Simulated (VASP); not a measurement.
Rh, 2 atoms in the cell. Symmetry: P6_3/mmc, No. 194, hexagonal system. The conventional cell has a = 2.731 Å, b = 2.731 Å, c = 4.428 Å, α = 90.00°, β = 90.00°, γ = 120.00°. Rh (site symmetry -6m2) has 12 Rh at 2.72 to 2.73 Å within 3.6 Å. This isn't the form of Rh at room conditions, which is fcc.

```yaml
Program: VASP 6.6.1
Task: relaxation of cell and atoms
Functional: PBEsol
Potentials_or_basis: VASP PAW PBE potentials, release 64 (Rh_pv)
Cutoff: 600 eV
k_mesh: 11 × 11 × 6
Occupations: fermi-dirac, width 0.05 eV
Spin: no spin polarisation
Dipole_correction: no
Further_INCAR_settings: ALGO = Normal; EDIFF = 1e-07; IBRION = 2; EDIFFG = -0.01; NSW = 80; ISIF = 3
```

Potentials or basis: VASP PAW PBE potentials, release 64 (Rh_pv).

The run is started by

```sh
$ cat potpaw_PBE.64/Rh_pv/POTCAR > POTCAR
$ mpirun -np 1 vasp_std > vasp.out
```

Hardware: 1 thread of Intel(R) Xeon(R) Platinum 8559C (Emerald Rapids), on a shared host.

**Question.** How long does it take, and how much memory?

**Answer.** It took 98 s on 1 thread of Intel(R) Xeon(R) Platinum 8559C (Emerald Rapids), with other jobs on the host, peak memory 0.18 GiB. Counts: scf iterations 70, k points 64, ion steps 9.
